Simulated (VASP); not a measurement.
# KF (Pm-3m) in VASP: settings compared

KF is run at these levels: LDA, r2SCANh+D3(BJ); tasks: single point.

All numbers are computed with VASP 6.6.1; they aren't measurements. Logs are shortened: lines on timing, memory, paths and dates and some standing lists are left out, and cuts for length are marked.

## (1) The cell of the first run

Symmetry: Pm-3m, No. 221, cubic system. Conventional cell: a = 3.259 Å, b = 3.259 Å, c = 3.259 Å, α = 90.00°, β = 90.00°, γ = 90.00°. Within 3.7 Å of K (site symmetry m-3m) lie 8 F at 2.82 Å and 6 K at 3.26 Å. F (site symmetry m-3m) has 8 K at 2.82 Å and 6 F at 3.26 Å within 3.7 Å.

## (2) Single point, LDA

The input, INCAR:

```
SYSTEM = KF
PREC     = Accurate       ! precision mode
ENCUT    = 520            ! plane-wave cutoff, eV
EDIFF    = 1E-6           ! SCF threshold, eV
ISMEAR   = 0              ! smearing method
SIGMA    = 0.05           ! smearing width, eV
LREAL    = .FALSE.        ! projectors in reciprocal space
LASPH    = .TRUE.         ! aspherical terms in the spheres
NELM     = 100            ! most SCF steps
ALGO     = Normal         ! electronic algorithm
ISIF     = 2              ! what is computed and relaxed
LWAVE    = .FALSE.        ! write WAVECAR
LCHARG   = .TRUE.         ! write CHGCAR
GGA      = CA             ! functional
LELF     = .TRUE.         ! ELF
LVHAR    = .TRUE.       
NBANDS   = 15             ! bands
```

The input, KPOINTS:

```
Automatic mesh
0
G
  8 8 8
  0 0 0
```

The input, POSCAR:

```
KF
1.0
    3.2589550000      0.0000000000      0.0000000000
    0.0000000000      3.2589550000      0.0000000000
    0.0000000000      0.0000000000      3.2589550000
K F
1 1
Direct
    0.0000000000      0.0000000000      0.0000000000
    0.5000000000      0.5000000000      0.5000000000
```

Potentials or basis: VASP PAW LDA potentials, release 64 (K_sv, F).

Launch:

```sh
$ cat potpaw_LDA.64/K_sv/POTCAR potpaw_LDA.64/F/POTCAR > POTCAR
$ mpirun -np 1 vasp_std > vasp.out
```

OUTCAR:

```text
SYSTEM = KF
   PREC = Accurate
   ENCUT = 520
   EDIFF = 1E-6
   ISMEAR = 0
   LREAL = .FALSE.
   LASPH = .TRUE.
   NELM = 100
   ISIF = 2
   GGA = CA

 ion  position               nearest neighbor table
   1  0.000  0.000  0.000-   2 2.82   2 2.82   2 2.82   2 2.82   2 2.82   2 2.82   2 2.82   2 2.82

   2  0.500  0.500  0.500-   1 2.82   1 2.82   1 2.82   1 2.82   1 2.82   1 2.82   1 2.82   1 2.82

  LATTYP: Found a simple cubic cell.
 ALAT       =     3.2589550000

  Lattice vectors:

 A1 = (   3.2589550000,   0.0000000000,   0.0000000000)
 A2 = (   0.0000000000,   3.2589550000,   0.0000000000)
 A3 = (   0.0000000000,   0.0000000000,   3.2589550000)

Analysis of symmetry for initial positions (statically):
=====================================================================
 Subroutine PRICEL returns:
 Original cell was already a primitive cell.

 Routine SETGRP: Setting up the symmetry group for a
 simple cubic supercell.

 Subroutine GETGRP returns: Found 48 space group operations
 (whereof 48 operations were pure point group operations)
 out of a pool of 48 trial point group operations.

The static configuration has the point symmetry O_h .

Analysis of symmetry for dynamics (positions and initial velocities):
=====================================================================
 Subroutine PRICEL returns:
 Original cell was already a primitive cell.

 Routine SETGRP: Setting up the symmetry group for a
 simple cubic supercell.

 Subroutine GETGRP returns: Found 48 space group operations
 (whereof 48 operations were pure point group operations)
 out of a pool of 48 trial point group operations.

The dynamic configuration has the point symmetry O_h .

 Subroutine INISYM returns: Found 48 space group operations
 (whereof 48 operations are pure point group operations),
 and found     1 'primitive' translations

----------------------------------------------------------------------------------------

                                     Primitive cell

  volume of cell :      34.6127

  direct lattice vectors                    reciprocal lattice vectors
     3.258955000  0.000000000  0.000000000     0.306846827  0.000000000  0.000000000
     0.000000000  3.258955000  0.000000000     0.000000000  0.306846827  0.000000000
     0.000000000  0.000000000  3.258955000     0.000000000  0.000000000  0.306846827

  length of vectors
     3.258955000  3.258955000  3.258955000     0.306846827  0.306846827  0.306846827

  position of ions in fractional coordinates (direct lattice)
     0.000000000  0.000000000  0.000000000
     0.500000000  0.500000000  0.500000000

  ion indices of the primitive-cell ions
   primitive index   ion index
                 1           1
                 2           2

----------------------------------------------------------------------------------------

 KPOINTS: Automatic mesh

Automatic generation of k-mesh.
 Grid dimensions read from file:
 generate k-points for:    8    8    8

 Generating k-lattice:

  Cartesian coordinates                     Fractional coordinates (reciprocal lattice)
     0.038355853  0.000000000  0.000000000     0.125000000  0.000000000  0.000000000
     0.000000000  0.038355853  0.000000000     0.000000000  0.125000000  0.000000000
     0.000000000  0.000000000  0.038355853     0.000000000  0.000000000  0.125000000

  Length of vectors
     0.038355853  0.038355853  0.038355853

  Shift w.r.t. Gamma in fractional coordinates (k-lattice)
     0.000000000  0.000000000  0.000000000

 Subroutine IBZKPT returns following result:
 ===========================================

 Found     35 irreducible k-points:

 Following reciprocal coordinates:
            Coordinates               Weight
  0.000000  0.000000  0.000000      1.000000
  0.125000  0.000000  0.000000      6.000000
  0.250000  0.000000  0.000000      6.000000
  0.375000  0.000000  0.000000      6.000000
  0.500000  0.000000  0.000000      3.000000
  0.125000  0.125000  0.000000     12.000000
[... 16 lines left out ...]
  0.375000  0.375000  0.125000     24.000000
  0.500000  0.375000  0.125000     24.000000
 [... further k-points ...]
   k-points           NKPTS =     35   k-points in BZ     NKDIM =     35   number of bands    NBANDS=     15
   number of dos      NEDOS =    301   number of ions     NIONS =      2
   total plane-waves  NPLWV =  13824
   dimension x,y,z NGX =    24 NGY =   24 NGZ =   24
   dimension x,y,z NGXF=    48 NGYF=   48 NGZF=   48
   ions per type =               1   1
   NGX,Y,Z   is equivalent  to a cutoff of  12.24, 12.24, 12.24 a.u.
   NGXF,Y,Z  is equivalent  to a cutoff of  24.49, 24.49, 24.49 a.u.
 SYSTEM =  KF
   PREC   = accura    normal or accurate (medium, high low for compatibility)
   ISTART =      0    job   : 0-new  1-cont  2-samecut
   ICHARG =      2    charge: 1-file 2-atom 10-const
   ISPIN  =      1    spin polarized calculation?
   LNONCOLLINEAR =      F non collinear calculations
   LSORBIT =      F    spin-orbit coupling
   LASPH  =      T    aspherical Exc in radial PAW
   ENCUT  =  520.0 eV  38.22 Ry    6.18 a.u.   6.06  6.06  6.06*2*pi/ulx,y,z
   NELM   =    100;   NELMIN=  2; NELMDL= -5     # of ELM steps
   EDIFF  = 0.1E-05   stopping-criterion for ELM
   LREAL  =      F    real-space projection
[... 7 lines left out ...]
   TEBEG  =    0.0;   TEEND  =   0.0 temperature during run
   PSTRESS=    0.0 pullay stress
   NELECT =      16.0000    total number of electrons
   NUPDOWN=      -1.0000    fix difference up-down
   EMIN   =  10.00;   EMAX   =-10.00  energy-range for DOS
   EFERMI =   0.00;   METHOD = LEGACY
   ISMEAR =     0;   SIGMA  =   0.05  broadening in eV -4-tet -1-fermi 0-gaus
   EFERMI_NEDOS =   21; number of points for ismear=-14 and -15
   IALGO  =     38    algorithm
   IMIX   =      4    mixing-type and parameters
     AMIX     =   0.40;   BMIX     =  1.00
     AMIX_MAG =   1.60;   BMIX_MAG =  1.00
  volume/ion in A,a.u.               =      17.31       116.79
  Fermi-wavevector in a.u.,A,eV,Ry     =   1.265814  2.392041 21.800402  1.602284
  Thomas-Fermi vector in A             =   2.399047
   LORBIT       =      0    0 simple, 1 ext, 2 COOP (PROOUT), +10 PAW based schemes
   GGA     = CA    functional components
   LHFCALC =     F    Hartree Fock is set to
   AEXX    =    0.0000 exact exchange contribution
   IVDW    =     0    specifies the selected vdW correction
   LEPSILON=     F    determine dielectric tensor
   LRPA    =     F    only Hartree local field effects (RPA)
 non-spin polarized calculation
 Gauss-broadening in eV      SIGMA  =   0.05
  energy-cutoff  :      520.00
  volume of cell :       34.61
 maximum number of plane-waves:       952
   NGX = 13   NGY = 13   NGZ = 13

 number of electron      15.9999992 magnetization

 Free energy of the ion-electron system (eV)
  ---------------------------------------------------
  ext. energy  EPLUGINS =         0.00000000
  ---------------------------------------------------
  free energy    TOTEN  =        -8.86874718 eV

  energy without entropy =       -8.86874718  energy(sigma->0) =       -8.86874718

 E-fermi :  -2.1699     XC(G=0):  -9.7259

 val. band max:       -2.4613179585   @ k =   0.5000   0.5000   0.0000
 cond. band min:       3.4496459012   @ k =   0.0000   0.0000   0.0000
 fundamental gap:      5.9109638597
 Fermi energy:        -2.1699179540

 k-point     1 :       0.0000    0.0000    0.0000
  band No.  band energies     occupation
      1     -28.9716      2.00000
      2     -20.9278      2.00000
      3     -12.2175      2.00000
      4     -12.2175      2.00000
      5     -12.2175      2.00000
      6      -2.5124      2.00000
      7      -2.5124      2.00000
      8      -2.5124      2.00000
      9       3.4496      0.00000
     10       5.6143      0.00000
     11       5.6143      0.00000
     12      11.3847      0.00000
     13      11.3847      0.00000
     14      11.3847      0.00000
     15      18.0386      0.00000

 k-point     2 :       0.1250    0.0000    0.0000
  band No.  band energies     occupation
      1     -28.9521      2.00000
      2     -20.9321      2.00000
      3     -12.3300      2.00000
      4     -12.2004      2.00000
      5     -12.2004      2.00000
      6      -2.7288      2.00000
      7      -2.5288      2.00000
      8      -2.5288      2.00000
      9       3.8728      0.00000
     10       5.7391      0.00000
     11       5.9706      0.00000
     12      11.1010      0.00000
     13      11.1010      0.00000
     14      11.4349      0.00000
     15      16.9500      0.00000

 k-point     3 :       0.2500    0.0000    0.0000
  band No.  band energies     occupation
      1     -28.9045      2.00000
      2     -20.9443      2.00000
      3     -12.5886      2.00000
      4     -12.1586      2.00000
      5     -12.1586      2.00000
      6      -3.1895      2.00000
      7      -2.5697      2.00000
      8      -2.5697      2.00000
      9       4.9090      0.00000
     10       6.0730      0.00000
     11       6.8618      0.00000
     12      10.5272      0.00000
     13      10.5272      0.00000
     14      11.5601      0.00000
     15      15.5068      0.00000

 k-point     4 :       0.3750    0.0000    0.0000
  band No.  band energies     occupation
      1     -28.8560      2.00000
      2     -20.9584      2.00000
      3     -12.8306      2.00000
      4     -12.1161      2.00000
      5     -12.1161      2.00000
      6      -3.5896      2.00000
      7      -2.6126      2.00000
      8      -2.6126      2.00000
      9       6.0589      0.00000
     10       6.4696      0.00000
     11       7.7661      0.00000
     12      10.0583      0.00000
     13      10.0583      0.00000
     14      11.6916      0.00000
     15      14.4342      0.00000
[... 307 lines left out ...]
 k-point    22 :       0.5000    0.2500    0.1250
  band No.  band energies     occupation
      1     -28.7649      2.00000
      2     -20.8843      2.00000
      3     -12.9734      2.00000
      4     -12.5707      2.00000
      5     -12.1919      2.00000
      6      -3.3779      2.00000
      7      -2.9374      2.00000
      8      -2.6309      2.00000
      9       6.8859      0.00000
     10       6.9585      0.00000
     11       8.3674      0.00000
     12       8.9905      0.00000
     13       9.8873      0.00000
     14      11.0807      0.00000
     15      14.0562      0.00000

 k-point    23 :       0.3750    0.3750    0.1250
  band No.  band energies     occupation
      1     -28.7425      2.00000
      2     -20.8550      2.00000
      3     -12.8979      2.00000
      4     -12.8561      2.00000
      5     -12.1704      2.00000
      6      -3.1999      2.00000
      7      -3.0774      2.00000
      8      -2.6478      2.00000
      9       6.4295      0.00000
     10       6.9016      0.00000
     11       9.1241      0.00000
     12       9.2108      0.00000
     13      10.0152      0.00000
     14      10.4371      0.00000
     15      14.5241      0.00000

 k-point    24 :       0.5000    0.3750    0.1250
  band No.  band energies     occupation
      1     -28.7256      2.00000
      2     -20.8398      2.00000
      3     -12.9984      2.00000
      4     -12.8844      2.00000
      5     -12.1548      2.00000
      6      -3.2158      2.00000
      7      -3.0930      2.00000
      8      -2.6378      2.00000
      9       6.3120      0.00000
     10       6.8422      0.00000
     11       8.9711      0.00000
     12       9.1794      0.00000
     13      10.2682      0.00000
     14      11.4864      0.00000
     15      13.7289      0.00000

 [... further k-points ...]

------------------------ aborting loop because EDIFF is reached ----------------------------------------

  FORCE on cell =-STRESS in cart. coord.  units (eV):
  Direction    XX          YY          ZZ          XY          YZ          ZX
  --------------------------------------------------------------------------------------
  -------------------------------------------------------------------------------------
  Total       -1.2262473     -1.2262473     -1.2262473     -0.0000000      0.0000000     -0.0000000
  in kB      -56.7614596    -56.7614596    -56.7614596     -0.0000000      0.0000000     -0.0000000
  external PRESSURE =     -56.7614596 kB  Pullay stress =       0.0000000 kB

 VOLUME and BASIS-vectors are now :
 -----------------------------------------------------------------------------
  energy-cutoff  :      520.00
  volume of cell :       34.61
      direct lattice vectors                 reciprocal lattice vectors
     3.258955000  0.000000000  0.000000000     0.306846827  0.000000000  0.000000000
     0.000000000  3.258955000  0.000000000     0.000000000  0.306846827  0.000000000
     0.000000000  0.000000000  3.258955000     0.000000000  0.000000000  0.306846827

 POSITION                                       TOTAL-FORCE (eV/Angst)
 -----------------------------------------------------------------------------------
      0.00000      0.00000      0.00000         0.000000      0.000000      0.000000
      1.62948      1.62948      1.62948         0.000000      0.000000      0.000000
 -----------------------------------------------------------------------------------
    total drift:                                0.000000      0.000000     -0.000000

  FREE ENERGIE OF THE ION-ELECTRON SYSTEM (eV)
  ---------------------------------------------------
  free  energy   TOTEN  =        -8.8687471767 eV

  energy  without entropy=       -8.8687471767  energy(sigma->0) =       -8.86874718
```

Run time: 30 s. Hardware: 1 thread of AMD EPYC, shared host; peak memory 0.1 GiB.

What came out:

```yaml
Free_energy: -8.8687 eV
Pressure: -5.7 GPa
Band_gap_on_the_k_mesh: 5.91 eV (least direct gap 5.96 eV)
```

Caveat: the cell stands under tension.

## (3) Single point, r2SCANh+D3(BJ)

POSCAR is that of step 2.

The input, INCAR.step1:

```
SYSTEM = KF
PREC = Accurate ; ENCUT = 520
EDIFF = 1E-5 ; ISMEAR = -1
SIGMA = 0.05 ; LREAL = .FALSE.
LASPH = .TRUE. ; NELM = 80
ALGO = Normal ; ISIF = 2
LWAVE = .TRUE. ; LCHARG = .FALSE.
NBANDS = 15 ; GGA = PE
```

The input, INCAR.step2:

```
SYSTEM = KF
PREC = Accurate ; ENCUT = 520
EDIFF = 1E-6 ; ISMEAR = -1
SIGMA = 0.05 ; LREAL = .FALSE.
LASPH = .TRUE. ; NELM = 80
ALGO = Normal ; ISIF = 2
LWAVE = .FALSE. ; LCHARG = .FALSE.
METAGGA = R2SCAN ; LHFCALC = .TRUE.
AEXX = 0.1 ; LMIXTAU = .TRUE.
PRECFOCK = Normal ; IVDW = 12
VDW_S6 = 1.0 ; VDW_S8 = 1.1236
VDW_A1 = 0.4709 ; VDW_A2 = 5.9157
NBANDS = 15 ; ISTART = 1
```

The input, KPOINTS:

```
Automatic mesh
0
G
  5 5 5
  0 0 0
```

Potentials or basis: VASP PAW PBE potentials, release 64 (K_sv, F).

Launch:

```sh
$ cat potpaw_PBE.64/K_sv/POTCAR potpaw_PBE.64/F/POTCAR > POTCAR
$ cp INCAR.step1 INCAR
$ mpirun -np 1 vasp_std > vasp.out
$ cp INCAR.step2 INCAR
$ mpirun -np 1 vasp_std > vasp.out
```

It took 25 min on 1 thread of AMD EPYC, shared host; peak memory 0.14 GiB.

Results (log left out):

| Quantity | Value |
| --- | --- |
| Free energy | -15.2497 eV |
| Pressure | -3.8 GPa |
| Band gap on the k mesh | 8.18 eV (least direct gap 8.20 eV) |
| Dispersion energy per atom | -0.099 eV |

Levels at points of the mesh, in eV from the valence-band top:
```tsv
k point	band 6	band 7	band 8	band 9	band 10	band 11
(0.00, 0.00, 0.00)	-0.02	-0.02	-0.02	8.18	10.15	10.15
```

Caveat: three body term missing; the cell stands under tension; the PAW data sets were made with another functional, which shifts forces and pressure a little; an odd mesh through Γ misses points on the zone boundary, where band edges can lie.
